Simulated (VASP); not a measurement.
Set up this calculation in VASP 6.6.1, as the native input.

- Task: single point
- Functional: PBE
- Potentials or basis: VASP PAW PBE potentials, release 64 (Si, O)
- Cutoff: 600 eV
- k mesh: 6 × 6 × 6
- Occupations: gaussian, width 0.1 eV
- Spin: collinear spin, ferromagnetic start
- Starting moments: [0.0, 0.0, 0.0, 0.0, 0.0, 0.0, 1.0, 1.0] μB
- Dipole correction: no
- Further INCAR settings: ALGO = Normal; EDIFF = 1e-06; NBANDS = 32

The structure of Si3O lies in POSCAR:

```
Si3O
1.0
    2.0832007597      1.2027365194      3.8466776650
   -2.0832007597      1.2027365194      3.8466776650
    0.0000000000     -2.4054730388      3.8466776650
Si O
6 2
Direct
    0.0900000000      0.4100000000      0.7500000000
    0.7500000000      0.0900000000      0.4100000000
    0.4100000000      0.7500000000      0.0900000000
    0.9100000000      0.5900000000      0.2500000000
    0.2500000000      0.9100000000      0.5900000000
    0.5900000000      0.2500000000      0.9100000000
    0.5000000000      0.5000000000      0.5000000000
    0.0000000000      0.0000000000      0.0000000000
```

One way to write it, as run:

INCAR

```
SYSTEM = Si3O
  ALGO = Normal
  EDIFF = 1E-6
  ENCUT = 600
  GGA = PE
  GGA_COMPAT = .False.
  ISIF = 2
  ISMEAR = 0
  ISPIN = 2
  LASPH = .True.
  LCHARG = .False.
  LORBIT = 11
  LREAL = .False.
  LWAVE = .False.
  MAGMOM = 0 0 0 0 0 0 1 1
  NBANDS = 32
  NELM = 200
  PREC = Accurate
  SIGMA = 0.1
```

KPOINTS

```
k-points
0
Gamma
  6 6 6
  0 0 0
```

Potentials or basis: VASP PAW PBE potentials, release 64 (Si, O).

The run is started by

```bash
$ cat potpaw_PBE.64/Si/POTCAR potpaw_PBE.64/O/POTCAR > POTCAR
$ mpirun -np 1 vasp_std > vasp.out
```

It gave:

```
Pressure                                              : 206.9 GPa
Largest force                                         : 6.467 eV/Å
Band gap on the k mesh                                : zero (filled and empty bands overlap)
Net moment                                            : 0.00 μB per cell
Valence electrons inside the program's atomic spheres : Si 1.79; O 5.61
```

Caveat: the cell stands under pressure; forces of over 1 eV/Å act on the atoms, so gaps and moduli don't describe the material at rest.

Wall time 3.4 min on 1 thread of Intel Xeon 8259CL (shared host), peak memory 0.29 GiB.
